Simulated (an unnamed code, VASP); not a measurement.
## Al2Cu in VASP and in the unnamed code

The input POSCAR:

```
Al2Cu
1.0
   -2.0273575169      2.1794093307      2.8669875134
    2.0273575169     -2.1794093307      2.8669875134
    2.0273575169      2.1794093307     -2.8669875134
Al Cu
2 1
Direct
    0.7500000000      0.2500000000      0.5000000000
    0.2500000000      0.7500000000      0.5000000000
    0.5000000000      0.5000000000      0.0000000000
```

File INCAR.step1:

```
SYSTEM = Al2Cu
ALGO = Normal ; EDIFF = 1E-4
ENCUT = 520 ; GGA = PE
ISMEAR = 0 ; LASPH = .TRUE.
LCHARG = .FALSE. ; LREAL = .FALSE.
LWAVE = .TRUE. ; NBANDS = 16
NELM = 100 ; PREC = Accurate
SIGMA = 0.15
```

Contents of INCAR.step2:

```
SYSTEM = Al2Cu
ALGO = Normal ; EDIFF = 1E-6
ENCUT = 520 ; ISIF = 2
ISMEAR = 0 ; ISTART = 1
LASPH = .TRUE. ; LCHARG = .TRUE.
LELF = .TRUE. ; LMIXTAU = .TRUE.
LREAL = .FALSE. ; LVHAR = .TRUE.
LWAVE = .FALSE. ; METAGGA = R2SCAN
NBANDS = 16 ; NELM = 100
PREC = Accurate ; SIGMA = 0.15
```

Contents of KPOINTS:

```
k-points
0
G
  16 16 16
  0 0 0
```

Input for the unnamed code:

```yaml
crystal:
  lattice:
    - [-2.0273575169, 2.1794093307, 2.8669875134]
    - [2.0273575169, -2.1794093307, 2.8669875134]
    - [2.0273575169, 2.1794093307, -2.8669875134]
  atoms:
    - { symbol: Al, position: [0.75, 0.25, 0.5] }
    - { symbol: Al, position: [0.25, 0.75, 0.5] }
    - { symbol: Cu, position: [0.5, 0.5, 0.0] }
basis:
  ecutwfc: 500
kpoints:
  mp_grid: { grid: [16, 16, 16] }
hamiltonian:
  xc: r2scan
scf:
  occupations: { method: gaussian, width: 0.15 }
output:
  forces: true
  stress: true
  eigenvalues: true
```

Change from the starting cell: strain +0.0750 x Voigt [0, 1, 0, 0, 0, 0], atoms carried along.

Alike in both runs: task single point; functional r2SCAN; k mesh 16 × 16 × 16; occupations gaussian, width 0.15 eV; no spin polarisation.

```csv
,VASP,unnamed code
version,VASP 6.6.1,unnamed code
potentials or method,"VASP PAW PBE potentials, release 64 (Al, Cu)","scalar-relativistic, plane waves, PAW"
plane-wave cutoff (eV),520,500
valence electrons in the cell,17,25
```

The unnamed code gave:

```
gap on the k mesh at the Fermi level (eV)                     : none
pressure (GPa)                                                : -6.1
traceless stress, the component that is largest in VASP (GPa) : -6.87
rms of the force components (eV/Å)                            : 0.106
```

Which values does VASP return?

gap on the k mesh at the Fermi level (eV): none; pressure (GPa): -6.1; traceless stress, the component that is largest in VASP (GPa): -6.83; rms of the force components (eV/Å): 0.107.

VASP's potentials were made for PBE, not for r2SCAN. Atom by atom the forces differ by 0.000 eV/Å (rms over components). A gap of «none» marks a metal or a gap that the smearing closes. VASP's potentials hold 17 valence electrons a cell and the unnamed code's 25, so a difference there can come from the potentials and not from the codes.

Cost of the runs:

- unnamed code: 48 s of wall time on 1 thread of an Intel Xeon at 2.7 GHz, started by `dft run input.yaml --threads 1 --pin off --max-ram 2560MiB --backend cpu --events-out ev --progress --plain --runs-dir out`.

Each time is that of a single run on a shared host, so it is rough. A time includes anything else that the run computed. The unnamed code was a development build. These times show the scale of the cost.
